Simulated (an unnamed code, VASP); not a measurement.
Ti in VASP and in the unnamed code

Contents of INCAR:

```
PREC = Accurate
ENCUT = 520
EDIFF = 1E-6
ISMEAR = 0
SIGMA = 0.15
LREAL = False
LASPH = True
NELM = 80
ALGO = Fast
ISIF = 2
LWAVE = False
LCHARG = False
GGA = CA
NBANDS = 12
```

The input KPOINTS:

```
Automatic mesh
0
Gamma
  20 20 20
```

Contents of POSCAR:

```
Ti
1.0
    0.0000000000      2.1405714119      2.0005340298
    2.1055620664      0.0000000000      2.0005340298
    2.1055620664      2.1405714119      0.0000000000
Ti
1
Direct
    0.0000000000      0.0000000000      0.0000000000
```

Input for the unnamed code:

```yaml
crystal:
  lattice:
    - [0.0, 2.1405714119, 2.0005340298]
    - [2.1055620664, 0.0, 2.0005340298]
    - [2.1055620664, 2.1405714119, 0.0]
  atoms:
    - { symbol: Ti, position: [0.0, 0.0, 0.0] }
basis:
  ecutwfc: 520.0
kpoints:
  mp_grid: { grid: [20, 20, 20] }
hamiltonian:
  xc: lda
  pseudopotentials: { kind: paw, paw: { folder: soft_1 } }
scf:
  occupations: { method: gaussian, width: 0.15 }
output:
  forces: true
  stress: true
  eigenvalues: true
```

Change from the starting cell: normal strain along x +0.0525, normal strain along y +0.0700.

Alike in both runs: task single point; functional LDA; k mesh 20 × 20 × 20; occupations gaussian, width 0.15 eV; no spin polarisation.

```csv
,VASP,unnamed code
version,VASP 6.6.1,unnamed code
potentials or method,"VASP PAW LDA potentials, release 64 (Ti_sv), cutoff 520 eV","scalar-relativistic, plane waves, PAW"
valence electrons in the cell,12,12
```

```csv
,VASP,unnamed code,unnamed code less VASP
gap on the k mesh at the Fermi level (eV),none,none,-
pressure (GPa),-12.2,-11.8,+0.38
"traceless stress, the component that is largest in VASP (GPa)",1.17,1.19,+0.014
```

LDA's correlation is that of Perdew and Zunger in VASP and of Perdew and Wang (1992) in the unnamed code. A gap of «none» marks a metal or a gap that the smearing closes.

Cost of the runs:

- unnamed code: 5.3 s of wall time on 1 thread of an AMD EPYC 9R45 (Zen 5), started by `dft run input.yaml --threads 1 --pin off --max-ram 2048MiB --backend cpu --events-out ev --progress --plain --runs-dir out`.

Each run was timed once on a host shared with other jobs, which can slow it. A run may also have computed things that aren't shown. The unnamed code was a development build.
